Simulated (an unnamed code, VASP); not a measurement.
## One calculation of NaI, two programs

File POSCAR:

```
NaI
1.0
    5.4164912224      0.0000000000      0.0000000000
   -2.7082456112      4.6908189980      0.0000000000
    0.0000000000      0.0000000000      6.4591494862
Na I
2 2
Direct
    0.3333333333      0.6666666667     -0.0625515885
    0.6666666667      0.3333333333      0.4374484115
    0.3333333333      0.6666666667      0.4375515885
    0.6666666667      0.3333333333      0.9375515885
```

INCAR.step1

```
PREC = Accurate ; ENCUT = 520
ISMEAR = 0 ; SIGMA = 0.01
LREAL = F ; LASPH = T
NELM = 60 ; NBANDS = 22
GGA = PE ; ALGO = Normal
EDIFF = 1E-4 ; LWAVE = T
LCHARG = F
```

File INCAR.step2:

```
PREC = Accurate ; ENCUT = 520
EDIFF = 1E-7 ; ISMEAR = 0
SIGMA = 0.01 ; LREAL = F
LASPH = T ; NELM = 60
ALGO = Normal ; ISIF = 2
LWAVE = F ; LCHARG = T
METAGGA = R2SCAN ; LMIXTAU = T
LELF = T ; LVHAR = T
NBANDS = 22 ; ISTART = 1
```

File KPOINTS:

```
Automatic mesh
0
Gamma
  6 6 4
```

Input for the unnamed code:

```yaml
crystal:
  lattice:
    - [5.4164912224, 0.0, 0.0]
    - [-2.7082456112, 4.690818998, 0.0]
    - [0.0, 0.0, 6.4591494862]
  atoms:
    - { symbol: Na, position: [0.3333333333, 0.6666666667, -0.0625515885] }
    - { symbol: Na, position: [0.6666666667, 0.3333333333, 0.4374484115] }
    - { symbol: I, position: [0.3333333333, 0.6666666667, 0.4375515885] }
    - { symbol: I, position: [0.6666666667, 0.3333333333, 0.9375515885] }
kpoints:
  mp_grid: { grid: [6, 6, 4] }
  band_path:
    path:
      - [0.0, 0.0, 0.0]
      - [0.5, 0.0, 0.0]
      - [0.3333333333, 0.3333333333, 0.0]
      - [0.0, 0.0, 0.5]
      - [0.5, 0.0, 0.5]
      - [0.3333333333, 0.3333333333, 0.5]
    npoints: 1
hamiltonian:
  xc: r2scan
scf:
  occupations: { method: fixed }
  n_extra_bands: 5
output:
  forces: true
  stress: true
  eigenvalues: true
  write_density: true
  write_potential: true
  elf: true
  volumetric_format: npy
```

Alike in both runs: task single point; functional r2SCAN; k mesh 6 × 6 × 4; no spin polarisation.

```csv
,VASP,unnamed code
version,VASP 6.6.1,unnamed code
potentials or method,"VASP PAW PBE potentials, release 64 (Na_pv, I)","plane waves, PAW"
plane-wave cutoff (eV),520,500
occupations,"gaussian, width 0.01 eV",fixed
valence electrons in the cell,28,52
```

```csv
,VASP,unnamed code,unnamed code less VASP
gap on the k mesh at the Fermi level (eV),4.19,4.19,-0.003
pressure (GPa),-0.1,0.0,+0.08
```

VASP's potentials were made for PBE, not for r2SCAN. VASP's potentials hold 28 valence electrons a cell and the unnamed code's 52, so a difference there can come from the potentials and not from the codes.

Spin-orbit coupling is off throughout.

Cost of the runs:

- unnamed code: 8.9 s of wall time on 4 threads of an AMD EPYC (Zen 3), started by `dft run input.yaml --threads 4 --pin off --max-ram 4608MiB --backend cpu --events-out ev --progress --plain --runs-dir out`.

Each run was timed once on a shared host, so it is rough. A run may also have computed things that aren't shown. The unnamed code was a development build. These times show the scale of the cost.
